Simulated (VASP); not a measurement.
# Nb3N5 (Cmcm) in VASP: relaxation of shape and atoms at fixed volume with PBEsol

Aim: the relaxation of shape and atoms at fixed volume of Nb3N5 with PBEsol.

Everything below comes from runs of VASP 6.6.1. Logs are shortened: lines on timing, memory, paths and dates and some standing lists are left out, and cuts for length are marked.

## 1. The cell of the first run

The structure is orthorhombic, space group Cmcm (No. 63). The conventional cell has a = 3.764 Å, b = 9.910 Å, c = 9.885 Å, α = 90.00°, β = 90.00°, γ = 90.00°. Nb (site symmetry m) has 6 N at 1.88 to 2.19 Å within 2.5 Å. Within 2.6 Å of Nb (site symmetry m2m) lie 6 N at 1.98 to 2.06 Å. N (site symmetry m) has 4 Nb at 1.97 to 2.19 Å and 5 N at 2.61 to 2.66 Å within 2.7 Å. Within 2.7 Å of N (site symmetry m) lie 3 Nb at 1.88 to 2.00 Å and 3 N at 2.51 to 2.66 Å. N (site symmetry m2m) has 4 Nb at 1.98 to 2.14 Å and 4 N at 2.61 Å within 2.7 Å.

## 2. Relaxation of shape and atoms at fixed volume, PBEsol (11.52 Å³/atom)

Contents of INCAR:

```
SYSTEM = Nb3N5
ALGO = Normal
EDIFF = 1E-7
EDIFFG = -0.01
ENCUT = 600
GGA = PS
GGA_COMPAT = .False.
IBRION = 2
ISIF = 4
ISMEAR = 0
KPAR = 4
LASPH = .True.
LCHARG = .False.
LREAL = .False.
LWAVE = .False.
NELM = 120
NELMIN = 4
NSW = 50
PREC = Accurate
SIGMA = 0.02
```

Contents of KPOINTS:

```
k-points
0
Gamma
  8 8 4
  0 0 0
```

Contents of POSCAR:

```
Nb3N5
1.0
    1.8819169994     -4.9548471074      0.0000000000
    1.8819169994      4.9548471074      0.0000000000
    0.0000000000      0.0000000000      9.8846664130
Nb N
6 10
Direct
    0.8675442543      0.1324557457      0.4408679285
    0.8675442543      0.1324557457      0.0591320715
    0.7961603217      0.2038396783      0.7500000000
    0.2038396783      0.7961603217      0.2500000000
    0.1324557457      0.8675442543      0.5591320715
    0.1324557457      0.8675442543      0.9408679285
    0.6893142621      0.3106857379      0.9281848088
    0.9532491133      0.0467508867      0.6229571504
    0.9532491133      0.0467508867      0.8770428496
    0.6893142621      0.3106857379      0.5718151912
    0.7663753084      0.2336246916      0.2500000000
    0.0467508867      0.9532491133      0.3770428496
    0.3106857379      0.6893142621      0.0718151912
    0.3106857379      0.6893142621      0.4281848088
    0.2336246916      0.7663753084      0.7500000000
    0.0467508867      0.9532491133      0.1229571504
```

Potentials or basis: VASP PAW PBE potentials, release 64 (Nb_sv, N).

Started as:

```sh
$ cat potpaw_PBE.64/Nb_sv/POTCAR potpaw_PBE.64/N/POTCAR > POTCAR
$ mpirun -np 4 vasp_std > vasp.out
```

OUTCAR:

```text
SYSTEM = Nb3N5
   EDIFF = 1E-7
   EDIFFG = -0.01
   ENCUT = 600
   GGA = PS
   IBRION = 2
   ISIF = 4
   ISMEAR = 0
   LASPH = .True.
   LREAL = .False.
   NELM = 120
   NELMIN = 4
   NSW = 50
   PREC = Accurate

 ion  position               nearest neighbor table
   1  0.868  0.132  0.441-  12 1.88  14 1.97  14 1.97   8 1.99  11 2.14  10 2.19   5 2.87
   2  0.868  0.132  0.059-  16 1.88  13 1.97  13 1.97   9 1.99  11 2.14   7 2.19   6 2.87
   3  0.796  0.204  0.750-  15 1.98  15 1.98   9 2.00   8 2.00  10 2.06   7 2.06
   4  0.204  0.796  0.250-  11 1.98  11 1.98  16 2.00  12 2.00  13 2.06  14 2.06
   5  0.132  0.868  0.559-   8 1.88  10 1.97  10 1.97  12 1.99  15 2.14  14 2.19   1 2.87
   6  0.132  0.868  0.941-   9 1.88   7 1.97   7 1.97  16 1.99  15 2.14  13 2.19   2 2.87
   7  0.689  0.311  0.928-   6 1.97   6 1.97   3 2.06   2 2.19
   8  0.953  0.047  0.623-   5 1.88   1 1.99   3 2.00
   9  0.953  0.047  0.877-   6 1.88   2 1.99   3 2.00
  10  0.689  0.311  0.572-   5 1.97   5 1.97   3 2.06   1 2.19
  11  0.766  0.234  0.250-   4 1.98   4 1.98   2 2.14   1 2.14
  12  0.047  0.953  0.377-   1 1.88   5 1.99   4 2.00
  13  0.311  0.689  0.072-   2 1.97   2 1.97   4 2.06   6 2.19
  14  0.311  0.689  0.428-   1 1.97   1 1.97   4 2.06   5 2.19
  15  0.234  0.766  0.750-   3 1.98   3 1.98   6 2.14   5 2.14
  16  0.047  0.953  0.123-   2 1.88   6 1.99   4 2.00

  LATTYP: Found a base centered orthorhombic cell.
 ALAT       =     3.7638339988
 B/A-ratio  =     2.6328722834
 C/A-ratio  =     2.6262227336

  Lattice vectors:

 A1 = (   1.8819169994,  -4.9548471074,   0.0000000000)
 A2 = (   1.8819169994,   4.9548471074,   0.0000000000)
 A3 = (   0.0000000000,   0.0000000000,   9.8846664130)

Analysis of symmetry for initial positions (statically):
=====================================================================
 Subroutine PRICEL returns:
 Original cell was already a primitive cell.

 Routine SETGRP: Setting up the symmetry group for a
 base centered orthorhombic supercell.

 Subroutine GETGRP returns: Found  8 space group operations
 (whereof  4 operations were pure point group operations)
 out of a pool of  8 trial point group operations.

The static configuration has the point symmetry C_2h.
 The point group associated with its full space group is D_2h.

Analysis of symmetry for dynamics (positions and initial velocities):
=====================================================================
 Subroutine PRICEL returns:
 Original cell was already a primitive cell.

 Routine SETGRP: Setting up the symmetry group for a
 base centered orthorhombic supercell.

 Subroutine GETGRP returns: Found  8 space group operations
 (whereof  4 operations were pure point group operations)
 out of a pool of  8 trial point group operations.

The dynamic configuration has the point symmetry C_2h.
 The point group associated with its full space group is D_2h.

 Subroutine INISYM returns: Found  8 space group operations
 (whereof  4 operations are pure point group operations),
 and found     1 'primitive' translations

----------------------------------------------------------------------------------------

                                     Primitive cell

  volume of cell :     184.3413

  direct lattice vectors                    reciprocal lattice vectors
     1.881916999 -4.954847107  0.000000000     0.265686531 -0.100911287  0.000000000
     1.881916999  4.954847107  0.000000000     0.265686531  0.100911287  0.000000000
     0.000000000  0.000000000  9.884666413     0.000000000  0.000000000  0.101166793

  length of vectors
     5.300200133  5.300200133  9.884666413     0.284204892  0.284204892  0.101166793

  position of ions in fractional coordinates (direct lattice)
     0.867544254  0.132455746  0.440867928
     0.867544254  0.132455746  0.059132072
     0.796160322  0.203839678  0.750000000
     0.203839678  0.796160322  0.250000000
     0.132455746  0.867544254  0.559132072
     0.132455746  0.867544254  0.940867928
[... 8 lines left out ...]
     0.233624692  0.766375308  0.750000000
     0.046750887  0.953249113  0.122957150

  ion indices of the primitive-cell ions
   primitive index   ion index
                 1           1
                 2           2
                 3           3
                 4           4
                 5           5
                 6           6
[... 8 lines left out ...]
                15          15
                16          16

----------------------------------------------------------------------------------------

 KPOINTS: k-points

Automatic generation of k-mesh.
 Grid dimensions read from file:
 generate k-points for:    8    8    4

 Generating k-lattice:

  Cartesian coordinates                     Fractional coordinates (reciprocal lattice)
     0.033210816 -0.012613911  0.000000000     0.125000000  0.000000000  0.000000000
     0.033210816  0.012613911  0.000000000     0.000000000  0.125000000  0.000000000
     0.000000000  0.000000000  0.025291698     0.000000000  0.000000000  0.250000000

  Length of vectors
     0.035525612  0.035525612  0.025291698

  Shift w.r.t. Gamma in fractional coordinates (k-lattice)
     0.000000000  0.000000000  0.000000000

 Subroutine IBZKPT returns following result:
 ===========================================

 Found     63 irreducible k-points:

 Following reciprocal coordinates:
            Coordinates               Weight
  0.000000  0.000000  0.000000      1.000000
  0.125000  0.000000  0.000000      4.000000
  0.250000  0.000000  0.000000      4.000000
  0.375000  0.000000  0.000000      4.000000
  0.500000  0.000000  0.000000      2.000000
  0.125000  0.125000  0.000000      2.000000
[... 16 lines left out ...]
  0.125000  0.000000  0.250000      8.000000
  0.250000  0.000000  0.250000      8.000000
 [... further k-points ...]
   k-points           NKPTS =     63   k-points in BZ     NKDIM =     63   number of bands    NBANDS=     76
   number of dos      NEDOS =    301   number of ions     NIONS =     16
   total plane-waves  NPLWV = 141120
   dimension x,y,z NGX =    42 NGY =   42 NGZ =   80
   dimension x,y,z NGXF=    84 NGYF=   84 NGZF=  160
   ions per type =               6  10
   NGX,Y,Z   is equivalent  to a cutoff of  13.17, 13.17, 13.45 a.u.
   NGXF,Y,Z  is equivalent  to a cutoff of  26.35, 26.35, 26.91 a.u.
 SYSTEM =  Nb3N5
   PREC   = accura    normal or accurate (medium, high low for compatibility)
   ISTART =      0    job   : 0-new  1-cont  2-samecut
   ICHARG =      2    charge: 1-file 2-atom 10-const
   ISPIN  =      1    spin polarized calculation?
   LNONCOLLINEAR =      F non collinear calculations
   LSORBIT =      F    spin-orbit coupling
   LASPH  =      T    aspherical Exc in radial PAW
   ENCUT  =  600.0 eV  44.10 Ry    6.64 a.u.  10.59 10.59 19.74*2*pi/ulx,y,z
   NELM   =    120;   NELMIN=  4; NELMDL= -5     # of ELM steps
   EDIFF  = 0.1E-06   stopping-criterion for ELM
   LREAL  =      F    real-space projection
   EDIFFG = -.1E-01   stopping-criterion for IOM
   NSW    =     50    number of steps for IOM
   IBRION =      2    ionic relax: 0-MD 1-quasi-New 2-CG
   NFREE  =      1    steps in history (QN), initial steepest desc. (CG)
   ISIF   =      4    stress and relaxation
   ISYM   =      2    0-nonsym 1-usesym 2-fastsym
   POTIM  = 0.5000    time-step for ionic-motion
   TEBEG  =    0.0;   TEEND  =   0.0 temperature during run
   PSTRESS=    0.0 pullay stress
   NELECT =     128.0000    total number of electrons
   NUPDOWN=      -1.0000    fix difference up-down
   EMIN   =  10.00;   EMAX   =-10.00  energy-range for DOS
   EFERMI =   0.00;   METHOD = LEGACY
   ISMEAR =     0;   SIGMA  =   0.02  broadening in eV -4-tet -1-fermi 0-gaus
   EFERMI_NEDOS =   21; number of points for ismear=-14 and -15
   IALGO  =     38    algorithm
   IMIX   =      4    mixing-type and parameters
     AMIX     =   0.40;   BMIX     =  1.00
     AMIX_MAG =   1.60;   BMIX_MAG =  1.00
  volume/ion in A,a.u.               =      11.52        77.75
  Fermi-wavevector in a.u.,A,eV,Ry     =   1.449675  2.739488 28.593417  2.101557
  Thomas-Fermi vector in A             =   2.567374
   LORBIT       =      0    0 simple, 1 ext, 2 COOP (PROOUT), +10 PAW based schemes
   GGA     = PS    functional components
   LHFCALC =     F    Hartree Fock is set to
   AEXX    =    0.0000 exact exchange contribution
   IVDW    =     0    specifies the selected vdW correction
   LEPSILON=     F    determine dielectric tensor
   LRPA    =     F    only Hartree local field effects (RPA)
 conjugate gradient relaxation of ions
 non-spin polarized calculation
 Gauss-broadening in eV      SIGMA  =   0.02
  energy-cutoff  :      600.00
  volume of cell :      184.34
 maximum number of plane-waves:      6204
   NGX = 21   NGY = 21   NGZ = 39

--------------------------------------- Ionic step        1  -------------------------------------------

 number of electron     127.9999999 magnetization

 Free energy of the ion-electron system (eV)
  ---------------------------------------------------
  ext. energy  EPLUGINS =         0.00000000
  ---------------------------------------------------
  free energy    TOTEN  =      -166.01659646 eV

  energy without entropy =     -166.01659646  energy(sigma->0) =     -166.01659646

------------------------ aborting loop because EDIFF is reached ----------------------------------------

  FORCE on cell =-STRESS in cart. coord.  units (eV):
  Direction    XX          YY          ZZ          XY          YZ          ZX
  --------------------------------------------------------------------------------------
  -------------------------------------------------------------------------------------
  Total       30.4628485     31.5779786     30.9961826      0.0000000     -0.0000000      0.0000000
  in kB      264.7636483    274.4556482    269.3990485      0.0000000     -0.0000000      0.0000000
  external PRESSURE =     269.5394483 kB  Pullay stress =       0.0000000 kB
[... 131 lines left out ...]
  FREE ENERGIE OF THE ION-ELECTRON SYSTEM (eV)
  ---------------------------------------------------
  free  energy   TOTEN  =      -166.0218847295 eV

  energy  without entropy=     -166.0218847295  energy(sigma->0) =     -166.02188473

[... ionic steps 4 to 12 ...]

--------------------------------------- Ionic step       13  -------------------------------------------

 number of electron     127.9999998 magnetization

------------------------ aborting loop because EDIFF is reached ----------------------------------------
[... 95 lines left out ...]
--------------------------------------- Ionic step       15  -------------------------------------------

 number of electron     127.9999998 magnetization

 Free energy of the ion-electron system (eV)
  ---------------------------------------------------
  ext. energy  EPLUGINS =         0.00000000
  ---------------------------------------------------
  free energy    TOTEN  =      -166.02753308 eV

  energy without entropy =     -166.02753308  energy(sigma->0) =     -166.02753308

 E-fermi :   8.2329     XC(G=0): -11.9147

 val. band max:        7.9917644751   @ k =   0.1250   0.1250   0.0000
 cond. band min:       8.6251918751   @ k =   0.5000   0.5000   0.0000
 fundamental gap:      0.6334274000
 Fermi energy:         8.2328718770

 k-point     1 :       0.0000    0.0000    0.0000
  band No.  band energies     occupation
      1     -47.0438      2.00000
      2     -47.0314      2.00000
      3     -46.8460      2.00000
      4     -46.8337      2.00000
      5     -46.7502      2.00000
      6     -46.7496      2.00000
[... 1885 lines left out ...]
     75      11.4951      0.00000
     76      11.6360      0.00000

 [... further k-points ...]
[... 5 lines left out ...]
  --------------------------------------------------------------------------------------
  -------------------------------------------------------------------------------------
  Total       30.3272870     30.3116854     30.3153894      0.0000000      0.0000000      0.0000000
  in kB      263.5854344    263.4498348    263.4820276      0.0000000      0.0000000      0.0000000
  external PRESSURE =     263.5057656 kB  Pullay stress =       0.0000000 kB
[... 31 lines left out ...]
  FREE ENERGIE OF THE ION-ELECTRON SYSTEM (eV)
  ---------------------------------------------------
  free  energy   TOTEN  =      -166.0275330809 eV

  energy  without entropy=     -166.0275330809  energy(sigma->0) =     -166.02753308

 reached required accuracy - stopping structural energy minimisation
```

Wall time 29 min (4 MPI ranks of Intel Xeon 6975P-C (Granite Rapids), shared host); peak memory 0.94 GiB.

Results:

| Item | Value |
| --- | --- |
| Free energy | -166.0275 eV |
| Energy gained by relaxing | 0.7 meV/atom |
| Ionic steps | 15 |
| Pressure after relaxing | 26.4 GPa |
| Largest force after relaxing | 0.005 eV/Å |
| Band gap on the k mesh | 0.63 eV (least direct gap 0.99 eV) |

Forces in eV/Å, atoms in the order of the input:
```
Nb   0.000 -0.001  0.001
Nb   0.000 -0.001 -0.001
Nb   0.000 -0.005  0.000
Nb   0.000  0.005  0.000
Nb   0.000  0.001 -0.001
Nb   0.000  0.001  0.001
N    0.000  0.004  0.001
N    0.000  0.001 -0.003
N    0.000  0.001  0.003
N    0.000  0.004 -0.001
N    0.000  0.003  0.000
N    0.000 -0.001  0.003
N    0.000 -0.004 -0.001
N    0.000 -0.004  0.001
N    0.000 -0.003  0.000
N    0.000 -0.001 -0.003
```

The path:
```tsv
step	energy change (eV)	largest force (eV/Å)	pressure (GPa)	volume (Å³)
1	0.0000	0.2659	26.95	184.34
2	0.0056	0.5029	26.30	184.34
3	-0.0053	0.1017	26.67	184.34
4	-0.0081	0.1846	26.46	184.34
5	-0.0084	0.1184	26.51	184.34
6	-0.0096	0.0605	26.43	184.34
7	-0.0097	0.0515	26.43	184.34
8	-0.0103	0.0323	26.40	184.34
9	-0.0104	0.0269	26.39	184.34
10	-0.0108	0.0147	26.36	184.34
11	-0.0108	0.0149	26.36	184.34
12	-0.0109	0.0233	26.36	184.34
13	-0.0109	0.0247	26.36	184.34
14	-0.0109	0.0189	26.34	184.34
15	-0.0109	0.0049	26.35	184.34
```

Final structure:
```cif
data_structure
_symmetry_space_group_name_H-M 'P 1'
_symmetry_Int_Tables_number 1
_cell_length_a 5.2957
_cell_length_b 5.2957
_cell_length_c 9.8676
_cell_angle_alpha 90.000
_cell_angle_beta 90.000
_cell_angle_gamma 138.229
_cell_volume 184.34
loop_
_atom_site_label
_atom_site_type_symbol
_atom_site_fract_x
_atom_site_fract_y
_atom_site_fract_z
_atom_site_occupancy
Nb1 Nb 0.86727 0.13274 0.44097 1
Nb2 Nb 0.86727 0.13274 0.05903 1
Nb3 Nb 0.79505 0.20495 0.75000 1
Nb4 Nb 0.20495 0.79505 0.25000 1
Nb5 Nb 0.13274 0.86727 0.55903 1
Nb6 Nb 0.13274 0.86727 0.94097 1
N1 N 0.68802 0.31198 0.92914 1
N2 N 0.95326 0.04674 0.62429 1
N3 N 0.95326 0.04674 0.87571 1
N4 N 0.68802 0.31198 0.57086 1
N5 N 0.76687 0.23313 0.25000 1
N6 N 0.04674 0.95326 0.37571 1
N7 N 0.31198 0.68802 0.07086 1
N8 N 0.31198 0.68802 0.42914 1
N9 N 0.23313 0.76687 0.75000 1
N10 N 0.04674 0.95326 0.12429 1
```

Caveat: semilocal functionals underestimate gaps, and a narrow one can read as zero; the PAW data sets were made with another functional, which shifts forces and pressure a little. A k mesh can miss the band edges.
